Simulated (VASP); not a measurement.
# ZnSnN2 (R3m) in VASP: further runs

The runs below take ZnSnN2 through single point, with PBEsol.

All numbers are computed with VASP 6.6.1; they aren't measurements. Logs are shortened: lines on timing, memory, paths and dates and some standing lists are left out, and cuts for length are marked.

## (1) The cell of the first run

Symmetry: R3m, No. 160, trigonal system. The conventional cell has a = 3.388 Å, b = 3.388 Å, c = 16.408 Å, α = 90.00°, β = 90.00°, γ = 120.00°. Zn (site symmetry 3m) has 4 N at 2.03 to 2.11 Å within 2.7 Å. Sn (site symmetry 3m) has 4 N at 2.01 to 2.11 Å within 2.7 Å. Within 2.7 Å of N (site symmetry 3m) lie 1 Sn at 2.01 Å and 3 Zn at 2.03 Å. Within 2.8 Å of N (site symmetry 3m) lie 1 Zn at 2.11 Å and 3 Sn at 2.11 Å.

## (2) Single point, PBEsol

The input, INCAR:

```
PREC = Accurate ; ENCUT = 600
EDIFF = 1E-6 ; ISMEAR = -1
SIGMA = 0.02 ; LREAL = False
LASPH = True ; NELM = 120
ALGO = Normal ; ISIF = 2
LWAVE = False ; LCHARG = False
GGA = PS ; NBANDS = 26
GGA_COMPAT = False
```

The input, KPOINTS:

```
regular mesh
0
Gamma
  6 6 6
```

The input, POSCAR:

```
ZnSnN2
1.0
    1.6938911208      0.9779684946      5.4691800158
   -1.6938911208      0.9779684946      5.4691800158
    0.0000000000     -1.9559369891      5.4691800158
Zn Sn N
1 1 2
Direct
    1.0054824419      0.0054824419      0.0054824419
    0.4950926469      0.4950926469      0.4950926469
    0.3722977454      0.3722977454      0.3722977454
    0.8771271658      0.8771271658      0.8771271658
```

Potentials or basis: VASP PAW PBE potentials, release 64 (Zn, Sn_d, N).

Run with:

```
$ cat potpaw_PBE.64/Zn/POTCAR potpaw_PBE.64/Sn_d/POTCAR potpaw_PBE.64/N/POTCAR > POTCAR
$ mpirun -np 1 vasp_std > vasp.out
```

OUTCAR:

```text
PREC = Accurate
   ENCUT = 600
   EDIFF = 1E-6
   ISMEAR = -1
   LREAL = False
   LASPH = True
   NELM = 120
   ISIF = 2
   GGA = PS

 ion  position               nearest neighbor table
   1  0.005  0.005  0.005-   3 2.03   3 2.03   3 2.03   4 2.11   2 3.22   2 3.22   2 3.22
   2  0.495  0.495  0.495-   3 2.01   4 2.11   4 2.11   4 2.11   1 3.22   1 3.22   1 3.22
   3  0.372  0.372  0.372-   2 2.01   1 2.03   1 2.03   1 2.03
   4  0.877  0.877  0.877-   1 2.11   2 2.11   2 2.11   2 2.11

  LATTYP: Found a trigonal (rhomboedric) cell.
 ALAT       =     5.8084093822
 COS(alpha) =     0.8299069604

  Lattice vectors:

 A1 = (   1.6938911208,   0.9779684946,   5.4691800158)
 A2 = (  -1.6938911208,   0.9779684946,   5.4691800158)
 A3 = (   0.0000000000,  -1.9559369891,   5.4691800158)

Analysis of symmetry for initial positions (statically):
=====================================================================
 Subroutine PRICEL returns:
 Original cell was already a primitive cell.

 Routine SETGRP: Setting up the symmetry group for a
 trigonal (rhombohedral) supercell.

 Subroutine GETGRP returns: Found  6 space group operations
 (whereof  6 operations were pure point group operations)
 out of a pool of 12 trial point group operations.

The static configuration has the point symmetry C_3v.

Analysis of symmetry for dynamics (positions and initial velocities):
=====================================================================
 Subroutine PRICEL returns:
 Original cell was already a primitive cell.

 Routine SETGRP: Setting up the symmetry group for a
 trigonal (rhombohedral) supercell.

 Subroutine GETGRP returns: Found  6 space group operations
 (whereof  6 operations were pure point group operations)
 out of a pool of 12 trial point group operations.

The dynamic configuration has the point symmetry C_3v.

 Subroutine INISYM returns: Found  6 space group operations
 (whereof  6 operations are pure point group operations),
 and found     1 'primitive' translations

----------------------------------------------------------------------------------------

                                     Primitive cell

  volume of cell :      54.3605

[... 87 lines left out ...]
   LNONCOLLINEAR =      F non collinear calculations
   LSORBIT =      F    spin-orbit coupling
   LASPH  =      T    aspherical Exc in radial PAW
   ENCUT  =  600.0 eV  44.10 Ry    6.64 a.u.  11.60 11.60 11.60*2*pi/ulx,y,z
   NELM   =    120;   NELMIN=  2; NELMDL= -5     # of ELM steps
   EDIFF  = 0.1E-05   stopping-criterion for ELM
   LREAL  =      F    real-space projection
   EDIFFG = 0.1E-04   stopping-criterion for IOM
   NSW    =      0    number of steps for IOM
   IBRION =     -1    ionic relax: 0-MD 1-quasi-New 2-CG
   NFREE  =      0    steps in history (QN), initial steepest desc. (CG)
   ISIF   =      2    stress and relaxation
   ISYM   =      2    0-nonsym 1-usesym 2-fastsym
   POTIM  = 0.5000    time-step for ionic-motion
   TEBEG  =    0.0;   TEEND  =   0.0 temperature during run
   PSTRESS=    0.0 pullay stress
   NELECT =      36.0000    total number of electrons
   NUPDOWN=      -1.0000    fix difference up-down
   EMIN   =  10.00;   EMAX   =-10.00  energy-range for DOS
   EFERMI =   0.00;   METHOD = LEGACY
   ISMEAR =    -1;   SIGMA  =   0.02  broadening in eV -4-tet -1-fermi 0-gaus
   EFERMI_NEDOS =   21; number of points for ismear=-14 and -15
   IALGO  =     38    algorithm
   IMIX   =      4    mixing-type and parameters
     AMIX     =   0.40;   BMIX     =  1.00
     AMIX_MAG =   1.60;   BMIX_MAG =  1.00
  volume/ion in A,a.u.               =      13.59        91.71
  Fermi-wavevector in a.u.,A,eV,Ry     =   1.426969  2.696579 27.704715  2.036239
  Thomas-Fermi vector in A             =   2.547189
   LORBIT       =      0    0 simple, 1 ext, 2 COOP (PROOUT), +10 PAW based schemes
   GGA     = PS    functional components
   LHFCALC =     F    Hartree Fock is set to
   AEXX    =    0.0000 exact exchange contribution
   IVDW    =     0    specifies the selected vdW correction
   LEPSILON=     F    determine dielectric tensor
   LRPA    =     F    only Hartree local field effects (RPA)
 non-spin polarized calculation
  energy-cutoff  :      600.00
  volume of cell :       54.36
 maximum number of plane-waves:      1834
 NGX is ok and might be reduce to    48
   NGX = 23   NGY = 23   NGZ = 23

 number of electron      36.0000004 magnetization

 Free energy of the ion-electron system (eV)
  ---------------------------------------------------
  ext. energy  EPLUGINS =         0.00000000
  ---------------------------------------------------
  free energy    TOTEN  =       -22.79697799 eV

  energy without entropy =      -22.79619379  energy(sigma->0) =      -22.79658589

 E-fermi :   5.9042     XC(G=0): -11.2652

 val. band max:        5.8925851721   @ k =   0.1667   0.1667   0.1667
 cond. band min:       5.9247823637   @ k =   0.0000   0.0000   0.0000
 fundamental gap:      0.0321971916
 Fermi energy:         5.9042472606

 k-point     1 :       0.0000    0.0000    0.0000
  band No.  band energies     occupation
      1     -16.0767      2.00000
      2     -16.0040      2.00000
      3     -16.0040      2.00000
      4     -15.7588      2.00000
      5     -15.7588      2.00000
      6     -10.8274      2.00000
[... 685 lines left out ...]
     25      15.6824      0.00000
     26      16.8679      0.00000

 [... further k-points ...]

------------------------ aborting loop because EDIFF is reached ----------------------------------------

  FORCE on cell =-STRESS in cart. coord.  units (eV):
  Direction    XX          YY          ZZ          XY          YZ          ZX
  --------------------------------------------------------------------------------------
  -------------------------------------------------------------------------------------
  Total       -0.1923179     -0.1923179     -0.0565906      0.0000000     -0.0000000      0.0000000
  in kB       -5.6682174     -5.6682174     -1.6679042      0.0000000     -0.0000000      0.0000000
  external PRESSURE =      -4.3347796 kB  Pullay stress =       0.0000000 kB

 VOLUME and BASIS-vectors are now :
 -----------------------------------------------------------------------------
  energy-cutoff  :      600.00
  volume of cell :       54.36
      direct lattice vectors                 reciprocal lattice vectors
     1.693891121  0.977968495  5.469180016     0.295178358  0.170421305  0.060947589
    -1.693891121  0.977968495  5.469180016    -0.295178358  0.170421305  0.060947589
     0.000000000 -1.955936989  5.469180016     0.000000000 -0.340842609  0.060947589

 POSITION                                       TOTAL-FORCE (eV/Angst)
 -----------------------------------------------------------------------------------
      0.00000      0.00000      0.08995         0.000000      0.000000      0.015441
      0.00000      0.00000      8.12325         0.000000     -0.000000     -0.001184
      0.00000      0.00000      6.10849         0.000000     -0.000000     -0.185362
      0.00000      0.00000     14.39150         0.000000      0.000000      0.171106
 -----------------------------------------------------------------------------------
    total drift:                               -0.000000      0.000000     -0.000858

  FREE ENERGIE OF THE ION-ELECTRON SYSTEM (eV)
  ---------------------------------------------------
  free  energy   TOTEN  =       -22.7969779910 eV

  energy  without entropy=      -22.7961937919  energy(sigma->0) =      -22.79658589
```

OSZICAR:

```text
N       E                     dE             d eps       ncg     rms          rms(c)
DAV:   1     0.331602630762E+03    0.33160E+03   -0.19727E+04  1674   0.230E+03
DAV:   2     0.196670988699E+02   -0.31194E+03   -0.29595E+03  1680   0.496E+02
DAV:   3    -0.246443196674E+02   -0.44311E+02   -0.43453E+02  1922   0.169E+02
DAV:   4    -0.264397975141E+02   -0.17955E+01   -0.17848E+01  1932   0.357E+01
DAV:   5    -0.264681744391E+02   -0.28377E-01   -0.28369E-01  1912   0.485E+00    0.125E+01
DAV:   6    -0.226884862647E+02    0.37797E+01   -0.77806E+00  2622   0.675E+01    0.678E+00
DAV:   7    -0.228625592910E+02   -0.17407E+00   -0.27532E+00  1718   0.129E+01    0.394E+00
DAV:   8    -0.228212324961E+02    0.41327E-01   -0.35811E-01  2204   0.536E+00    0.118E+00
DAV:   9    -0.227960656622E+02    0.25167E-01   -0.77276E-02  2544   0.379E+00    0.310E-01
DAV:  10    -0.227968625817E+02   -0.79692E-03   -0.10529E-02  1740   0.708E-01    0.173E-01
DAV:  11    -0.227969862361E+02   -0.12365E-03   -0.45285E-04  2174   0.239E-01    0.472E-02
DAV:  12    -0.227969786127E+02    0.76234E-05   -0.79723E-05  2208   0.117E-01    0.184E-02
DAV:  13    -0.227969773938E+02    0.12189E-05   -0.12139E-05  1754   0.280E-02    0.722E-03
DAV:  14    -0.227969779910E+02   -0.59719E-06   -0.29656E-06  1764   0.150E-02
   1 F= -.22796978E+02 E0= -.22796586E+02  d E =-.784199E-03
```

stdout:

```text
POSCAR found type information on POSCAR ZnSnN
 POSCAR found :  3 types and       4 ions
 scaLAPACK will be used
 -----------------------------------------------------------------------------
|                                                                             |
|                                                                             |
|     You enforced a specific xc type in the INCAR file but a different       |
|     I HOPE YOU KNOW WHAT YOU ARE DOING!                                     |
|                                                                             |
 -----------------------------------------------------------------------------

 LDA part: xc-table for (Slater+PW92), standard interpolation
 POSCAR, INCAR and KPOINTS ok, starting setup
 FFT: planning ... GRIDC
 FFT: planning ... GRID_SOFT
 FFT: planning ... GRID
 WAVECAR not read
 entering main loop
```

It took 3 min on 1 thread of Intel Xeon (Emerald Rapids), shared host; peak memory 0.36 GiB.

What came out:

```yaml
Free_energy: -22.7970 eV
Pressure: -0.4 GPa
Largest_force: 0.185 eV/Å
Band_gap_on_the_k_mesh: zero (bands 18 and 19 overlap by 0.03 eV)
```

Forces in eV/Å, atoms in the order of the input:
```
Zn   0.000  0.000  0.015
Sn   0.000  0.000 -0.001
N    0.000  0.000 -0.185
N    0.000  0.000  0.171
```

Levels at points of the mesh, in eV from the Fermi level:
| k point | band 14 | band 15 | band 16 | band 17 | band 18 | band 19 | band 20 | band 21 | band 22 | band 23 |
| --- | --- | --- | --- | --- | --- | --- | --- | --- | --- | --- |
| (0.00, 0.00, 0.00) | -2.72 | -2.72 | -1.20 | -0.74 | 0.02 | 0.02 | 2.85 | 6.49 | 6.87 | 6.87 |
| (0.50, 0.00, 0.00) | -4.86 | -3.85 | -3.81 | -3.22 | -1.47 | 2.31 | 3.52 | 6.01 | 6.56 | 8.04 |
| (0.50, 0.50, 0.00) | -4.94 | -4.17 | -3.24 | -1.61 | -1.13 | 1.24 | 2.40 | 5.35 | 6.78 | 7.64 |
| (0.50, 0.50, 0.50) | -3.86 | -2.64 | -2.64 | -0.11 | -0.11 | 0.52 | 2.83 | 6.70 | 7.13 | 7.13 |

Caveat: the k points lie up to 0.36 Å⁻¹ apart; semilocal functionals underestimate gaps, and a narrow one can read as zero; the PAW data sets were made with another functional, which shifts forces and pressure a little; spin-orbit coupling is left out, which moves the levels of the heavy elements.

[end of part 1 of 2]

The gap in the log of VASP goes by the Fermi energy; the results here count the filled bands.